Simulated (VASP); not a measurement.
Input of a VASP 6.6.1 run:

Contents of INCAR:

```
SYSTEM = TePtSe3
ALGO = Normal
EDIFF = 1E-6
ENCUT = 500
GGA = PE
GGA_COMPAT = .FALSE.
ISIF = 2
ISMEAR = 0
ISPIN = 2
LASPH = .TRUE.
LCHARG = .FALSE.
LMAXMIX = 4
LORBIT = 11
LREAL = .FALSE.
LWAVE = .FALSE.
MAGMOM = 0 1 0 0 0
NBANDS = 29
NELM = 200
PREC = Accurate
SIGMA = 0.1
```

KPOINTS

```
k-points
0
G
  4 4 4
  0 0 0
```

Contents of POSCAR:

```
TePtSe3
1.0
    5.2531949000      0.0000000000      0.0000000000
    0.0000000000      5.2531949000      0.0000000000
    0.0000000000      0.0000000000      5.2531949000
Te Pt Se
1 1 3
Direct
    0.5000000000      0.5000000000      0.5000000000
    0.0000000000      0.0000000000      0.0000000000
    0.5000000000      0.0000000000      0.0000000000
    0.0000000000      0.5000000000      0.0000000000
    0.0000000000      0.0000000000      0.5000000000
```

Potentials or basis: VASP PAW PBE potentials, release 64 (Te, Pt, Se).

The run is started by

```sh
$ cat potpaw_PBE.64/Te/POTCAR potpaw_PBE.64/Pt/POTCAR potpaw_PBE.64/Se/POTCAR > POTCAR
$ mpirun -np 1 vasp_std > vasp.out
```

(1) Predict the pressure.

(2) Estimate the band gap on the k mesh.

(3) Predict the net moment.

## Answers

(1) -8.5 GPa.

(2) zero (filled and empty bands overlap).

(3) 0.00 μB per cell.

Caveat: the cell stands under tension; spin-orbit coupling is left out, which moves the levels of the heavy elements.

Cost: the PBE single point behind this (5 atoms in its input) took 62 s (wall time) on one MPI rank of Intel Xeon 8481C. The host was shared with other jobs, which can slow a run.
